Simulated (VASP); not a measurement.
# K2Be3Pd (P-3m1) in VASP: a series of runs, part 2 of 2

VASP 6.6.1. Earlier steps stand in the parts before.

### 4 Relaxation of cell and atoms, PBE

This run uses another cell than the first one, of 20.26 Å³/atom.

INCAR

```
SYSTEM = K2Be3Pd
PREC = Accurate
ENCUT = 600
EDIFF = 1E-6
ISMEAR = 0
SIGMA = 0.1
LREAL = .False.
LASPH = .True.
NELM = 60
ALGO = Normal
ISIF = 3
LWAVE = .False.
LCHARG = .False.
GGA = PE
IBRION = 2
NSW = 90
EDIFFG = -0.04
```

KPOINTS

```
Automatic mesh
0
Gamma
  6 6 4
  0 0 0
```

POSCAR

```
K2Be3Pd
1.0
    4.4330347700      0.0000000000      0.0000000000
   -2.2165173900      3.8391207300      0.0000000000
    0.0000000000      0.0000000000      7.1436634800
K Be Pd
2 3 1
Direct
    0.3333333300      0.6666666700      0.2586412700
    0.6666666700      0.3333333300      0.7413587300
    0.0000000000      0.0000000000      0.5000000000
    0.6666666700      0.3333333300      0.3570564700
    0.3333333300      0.6666666700      0.6429435300
    0.0000000000      0.0000000000      0.0000000000
```

Potentials or basis: VASP PAW PBE potentials, release 64 (K_sv, Be, Pd).

Launch:

```sh
$ cat potpaw_PBE.64/K_sv/POTCAR potpaw_PBE.64/Be/POTCAR potpaw_PBE.64/Pd/POTCAR > POTCAR
$ mpirun -np 1 vasp_std > vasp.out
```

OUTCAR:

```text
SYSTEM = K2Be3Pd
   PREC = Accurate
   ENCUT = 600
   EDIFF = 1E-6
   ISMEAR = 0
   LREAL = .False.
   LASPH = .True.
   NELM = 60
   ISIF = 3
   GGA = PE
   IBRION = 2
   NSW = 90
   EDIFFG = -0.04

 ion  position               nearest neighbor table
   1  0.333  0.667  0.259-   4 2.65   4 2.65   4 2.65   5 2.75   3 3.09   3 3.09   3 3.09   6 3.16
                             6 3.16   6 3.16
   2  0.667  0.333  0.741-   5 2.65   5 2.65   5 2.65   4 2.75   3 3.09   3 3.09   3 3.09   6 3.16
                             6 3.16   6 3.16
   3  0.000  0.000  0.500-   1 3.09   2 3.09   2 3.09   1 3.09   2 3.09   1 3.09
   4  0.667  0.333  0.357-   1 2.65   1 2.65   1 2.65   2 2.75
   5  0.333  0.667  0.643-   2 2.65   2 2.65   2 2.65   1 2.75
   6  0.000  0.000  0.000-   1 3.16   2 3.16   2 3.16   1 3.16   2 3.16   1 3.16

  LATTYP: Found a hexagonal cell.
 ALAT       =     4.4330347700
 C/A-ratio  =     1.6114611887

  Lattice vectors:

 A1 = (   4.4330347700,   0.0000000000,   0.0000000000)
 A2 = (  -2.2165173900,   3.8391207300,   0.0000000000)
 A3 = (   0.0000000000,   0.0000000000,   7.1436634800)

Analysis of symmetry for initial positions (statically):
=====================================================================
 Subroutine PRICEL returns:
 Original cell was already a primitive cell.

 Routine SETGRP: Setting up the symmetry group for a
 hexagonal supercell.

 Subroutine GETGRP returns: Found 12 space group operations
 (whereof 12 operations were pure point group operations)
 out of a pool of 24 trial point group operations.

The static configuration has the point symmetry D_3d.

Analysis of symmetry for dynamics (positions and initial velocities):
=====================================================================
 Subroutine PRICEL returns:
 Original cell was already a primitive cell.

 Routine SETGRP: Setting up the symmetry group for a
 hexagonal supercell.

 Subroutine GETGRP returns: Found 12 space group operations
 (whereof 12 operations were pure point group operations)
 out of a pool of 24 trial point group operations.

The dynamic configuration has the point symmetry D_3d.

 Subroutine INISYM returns: Found 12 space group operations
 (whereof 12 operations are pure point group operations),
 and found     1 'primitive' translations

----------------------------------------------------------------------------------------

                                     Primitive cell

  volume of cell :     121.5777

  direct lattice vectors                    reciprocal lattice vectors
     4.433034770  0.000000000  0.000000000     0.225579101  0.130238155  0.000000000
    -2.216517390  3.839120730  0.000000000     0.000000000  0.260476310  0.000000000
     0.000000000  0.000000000  7.143663480     0.000000000  0.000000000  0.139984198

  length of vectors
     4.433034770  4.433034775  7.143663480     0.260476310  0.260476310  0.139984198

  position of ions in fractional coordinates (direct lattice)
     0.333333330  0.666666670  0.258641270
     0.666666670  0.333333330  0.741358730
     0.000000000  0.000000000  0.500000000
     0.666666670  0.333333330  0.357056470
     0.333333330  0.666666670  0.642943530
     0.000000000  0.000000000  0.000000000

  ion indices of the primitive-cell ions
   primitive index   ion index
                 1           1
[... 35 lines left out ...]
  0.166667  0.000000  0.000000      6.000000
  0.333333  0.000000  0.000000      6.000000
  0.500000  0.000000  0.000000      3.000000
  0.166667  0.166667  0.000000      6.000000
  0.333333  0.166667  0.000000     12.000000
[... 16 lines left out ...]
  0.333333  0.166667  0.500000     12.000000
  0.333333  0.333333  0.500000      2.000000
   k-points           NKPTS =     24   k-points in BZ     NKDIM =     24   number of bands    NBANDS=     21
   number of dos      NEDOS =    301   number of ions     NIONS =      6
   total plane-waves  NPLWV =  77760
   dimension x,y,z NGX =    36 NGY =   36 NGZ =   60
   dimension x,y,z NGXF=    72 NGYF=   72 NGZF=  120
   ions per type =               2   3   1
   NGX,Y,Z   is equivalent  to a cutoff of  13.50, 13.50, 13.96 a.u.
   NGXF,Y,Z  is equivalent  to a cutoff of  27.00, 27.00, 27.93 a.u.
 SYSTEM =  K2Be3Pd
   PREC   = accura    normal or accurate (medium, high low for compatibility)
   ISTART =      0    job   : 0-new  1-cont  2-samecut
   ICHARG =      2    charge: 1-file 2-atom 10-const
   ISPIN  =      1    spin polarized calculation?
   LNONCOLLINEAR =      F non collinear calculations
   LSORBIT =      F    spin-orbit coupling
   LASPH  =      T    aspherical Exc in radial PAW
   ENCUT  =  600.0 eV  44.10 Ry    6.64 a.u.   8.85  8.85 14.27*2*pi/ulx,y,z
   NELM   =     60;   NELMIN=  2; NELMDL= -5     # of ELM steps
   EDIFF  = 0.1E-05   stopping-criterion for ELM
   LREAL  =      F    real-space projection
   EDIFFG = -.4E-01   stopping-criterion for IOM
   NSW    =     90    number of steps for IOM
   IBRION =      2    ionic relax: 0-MD 1-quasi-New 2-CG
   NFREE  =      1    steps in history (QN), initial steepest desc. (CG)
   ISIF   =      3    stress and relaxation
   ISYM   =      2    0-nonsym 1-usesym 2-fastsym
   POTIM  = 0.5000    time-step for ionic-motion
   TEBEG  =    0.0;   TEEND  =   0.0 temperature during run
   PSTRESS=    0.0 pullay stress
   NELECT =      34.0000    total number of electrons
   NUPDOWN=      -1.0000    fix difference up-down
   EMIN   =  10.00;   EMAX   =-10.00  energy-range for DOS
   EFERMI =   0.00;   METHOD = LEGACY
   ISMEAR =     0;   SIGMA  =   0.10  broadening in eV -4-tet -1-fermi 0-gaus
   EFERMI_NEDOS =   21; number of points for ismear=-14 and -15
   IALGO  =     38    algorithm
   IMIX   =      4    mixing-type and parameters
     AMIX     =   0.40;   BMIX     =  1.00
     AMIX_MAG =   1.60;   BMIX_MAG =  1.00
  volume/ion in A,a.u.               =      20.26       136.74
  Fermi-wavevector in a.u.,A,eV,Ry     =   1.070574  2.023091 15.594014  1.146128
  Thomas-Fermi vector in A             =   2.206288
   LORBIT       =      0    0 simple, 1 ext, 2 COOP (PROOUT), +10 PAW based schemes
   GGA     = PE    functional components
   LHFCALC =     F    Hartree Fock is set to
   AEXX    =    0.0000 exact exchange contribution
   IVDW    =     0    specifies the selected vdW correction
   LEPSILON=     F    determine dielectric tensor
   LRPA    =     F    only Hartree local field effects (RPA)
 conjugate gradient relaxation of ions
 non-spin polarized calculation
 Gauss-broadening in eV      SIGMA  =   0.10
  energy-cutoff  :      600.00
  volume of cell :      121.58
 maximum number of plane-waves:      4092
   NGX = 17   NGY = 17   NGZ = 29

--------------------------------------- Ionic step        1  -------------------------------------------

 number of electron      33.9999998 magnetization

 Free energy of the ion-electron system (eV)
  ---------------------------------------------------
  ext. energy  EPLUGINS =         0.00000000
  ---------------------------------------------------
  free energy    TOTEN  =       -10.29655475 eV

  energy without entropy =      -10.27447228  energy(sigma->0) =      -10.28551352

------------------------ aborting loop because EDIFF is reached ----------------------------------------

  FORCE on cell =-STRESS in cart. coord.  units (eV):
  Direction    XX          YY          ZZ          XY          YZ          ZX
  --------------------------------------------------------------------------------------
  -------------------------------------------------------------------------------------
  Total        4.4435473      4.4435473      0.9584430     -0.0000000      0.0000000     -0.0000000
  in kB       58.5580344     58.5580345     12.6305706     -0.0000001      0.0000000     -0.0000000
  external PRESSURE =      43.2488798 kB  Pullay stress =       0.0000000 kB
[... 101 lines left out ...]
  FREE ENERGIE OF THE ION-ELECTRON SYSTEM (eV)
  ---------------------------------------------------
  free  energy   TOTEN  =       -11.5136431484 eV

  energy  without entropy=      -11.4979990320  energy(sigma->0) =      -11.50582109

[... ionic steps 4 to 20 ...]

--------------------------------------- Ionic step       21  -------------------------------------------

 number of electron      33.9999995 magnetization

------------------------ aborting loop because EDIFF is reached ----------------------------------------
[... 75 lines left out ...]
--------------------------------------- Ionic step       23  -------------------------------------------

 number of electron      33.9999999 magnetization

 Free energy of the ion-electron system (eV)
  ---------------------------------------------------
  ext. energy  EPLUGINS =         0.00000000
  ---------------------------------------------------
  free energy    TOTEN  =       -16.56186512 eV

  energy without entropy =      -16.53897938  energy(sigma->0) =      -16.55042225

 E-fermi :   2.3033     XC(G=0):  -8.4719

 val. band max:        2.2734580391   @ k =  -0.1667   0.5000   0.2500
 cond. band min:       2.3129462136   @ k =   0.3333   0.1667   0.2500
 fundamental gap:      0.0394881744
 Fermi energy:         2.3033335577

 k-point     1 :       0.0000    0.0000    0.0000
  band No.  band energies     occupation
      1     -28.8868      2.00000
      2     -28.8860      2.00000
      3     -12.3441      2.00000
      4     -12.3115      2.00000
      5     -12.2404      2.00000
      6     -12.2404      2.00000
[... 598 lines left out ...]
  FREE ENERGIE OF THE ION-ELECTRON SYSTEM (eV)
  ---------------------------------------------------
  free  energy   TOTEN  =       -16.5618651222 eV

  energy  without entropy=      -16.5389793836  energy(sigma->0) =      -16.55042225

 reached required accuracy - stopping structural energy minimisation
```

Run time: 63 min. Hardware: 1 thread of Intel Xeon 8259CL, shared host; peak memory 0.3 GiB.

Results:

```
Free energy                           : -16.5619 eV
Relaxed volume                        : 21.71 Å³/atom
Relaxed cell                          : a = 3.725 Å, b = 3.725 Å, c = 10.839 Å, α = 90.00°, β = 90.00°, γ = 120.00°
Space group after relaxing (to 0.1 Å) : P-3m1 (No. 164)
Energy gained by relaxing             : 1044.2 meV/atom
Ionic steps                           : 23
Pressure after relaxing               : -0.2 GPa
Largest force after relaxing          : 0.013 eV/Å
Band gap on the k mesh                : zero (bands 17 and 18 overlap by 2.37 eV)
```

Forces in eV/Å, atoms in the order of the input:
```
K    0.000  0.000 -0.003
K    0.000  0.000  0.003
Be   0.000  0.000  0.000
Be   0.000  0.000 -0.013
Be   0.000  0.000  0.013
Pd   0.000  0.000  0.000
```

Step by step:
| step | energy change (eV) | largest force (eV/Å) | pressure (GPa) | volume (Å³) |
| --- | --- | --- | --- | --- |
| 1 | 0.0000 | 2.2576 | 4.32 | 121.58 |
| 2 | -0.7297 | 1.6151 | 0.64 | 131.43 |
| 3 | -1.2171 | 0.9748 | -3.36 | 151.21 |
| 4 | -1.7180 | 0.9965 | -3.08 | 142.55 |
| 5 | -2.4823 | 0.6318 | 0.96 | 118.54 |
| 6 | -2.6979 | 0.5656 | 1.05 | 119.87 |
| 7 | -2.9967 | 1.1516 | 2.78 | 122.94 |
| 8 | -3.1019 | 1.2054 | 2.54 | 124.98 |
| 9 | -3.3681 | 1.2733 | 1.88 | 130.84 |
| 10 | -3.6348 | 1.9985 | 0.48 | 141.52 |
| 11 | -4.1747 | 1.8322 | -0.44 | 146.21 |
| 12 | -5.0357 | 1.5500 | -2.46 | 157.08 |
| 13 | -5.3956 | 1.2259 | -1.03 | 147.99 |
| 14 | -5.6474 | 0.9177 | 2.58 | 132.74 |
| 15 | -5.9241 | 0.6890 | 1.12 | 135.24 |
| 16 | -6.0727 | 0.4313 | -1.00 | 139.02 |
| 17 | -6.1606 | 0.3845 | -0.70 | 134.93 |
| 18 | -6.2165 | 0.2755 | 0.30 | 127.41 |
| 19 | -6.2206 | 0.2999 | 0.03 | 129.10 |
| 20 | -6.2555 | 0.1243 | 0.21 | 128.49 |
| 21 | -6.2638 | 0.0443 | 0.36 | 128.02 |
| 22 | -6.2639 | 0.0392 | 0.37 | 127.99 |
| 23 | -6.2653 | 0.0130 | -0.19 | 130.27 |

Final structure:
```xyz
6
Lattice="3.7253 0.0000 0.0000 -1.8626 3.2262 0.0000 0.0000 0.0000 10.8390" Properties=species:S:1:pos:R:3 pbc="T T T"
K     0.0000    2.1508    2.4031
K     1.8626    1.0754    8.4359
Be    0.0000    0.0000    5.4195
Be    1.8626    1.0754    5.3518
Be    0.0000    2.1508    5.4872
Pd    0.0000    0.0000    0.0000
```

Levels at points of the mesh, in eV from the Fermi level:
| k point | band 15 | band 16 | band 17 | band 18 | band 19 | band 20 |
| --- | --- | --- | --- | --- | --- | --- |
| (0.00, 0.00, 0.00) | -1.37 | -1.37 | 0.51 | 1.93 | 2.38 | 2.40 |
| (0.50, 0.00, 0.00) | -1.08 | -0.89 | 0.49 | 0.65 | 1.21 | 1.32 |
| (0.00, 0.00, 0.50) | -1.37 | -1.37 | -0.23 | 2.38 | 2.38 | 2.40 |
| (0.50, 0.00, 0.50) | -1.08 | -0.89 | 0.49 | 0.66 | 1.11 | 1.35 |

Caveat: a cell axis changed by over 15 % at a fixed basis, so the end point is rough.

### 5 Overview

```csv
task,cell,k mesh,cutoff (eV),gap on the mesh (eV),pressure (GPa),largest force (eV/Å)
single point,"a = 3.714, b = 3.714, c = 10.826 Å, angles 90.0, 90.0, 120.0°, 6 atoms, atomic positions A",6 × 6 × 4,520,none,0.1,0.01
single point,"a = 3.719, b = 3.719, c = 10.815 Å, angles 90.0, 90.0, 120.0°, 6 atoms, atomic positions B",12 × 12 × 4,520,none,0.1,0.01
relaxation of cell and atoms,"relaxed from a = 4.433, b = 4.433, c = 7.144 Å, angles 90.0, 90.0, 120.0°, 6 atoms, atomic positions C",6 × 6 × 4,600,none,-0.2,0.01
```

Alike in all rows: level PBE; potentials or basis VASP PAW PBE potentials, release 64 (K_sv, Be, Pd); no spin polarisation; smearing gaussian 0.1 eV.

Caveats: a cell axis changed by over 15 % at a fixed basis, so the end point is rough (at least some runs).

Total energies depend on the potentials used, so only differences within one code and one set of settings carry meaning.

The gap in the log of VASP goes by the Fermi energy; the results here count the filled bands.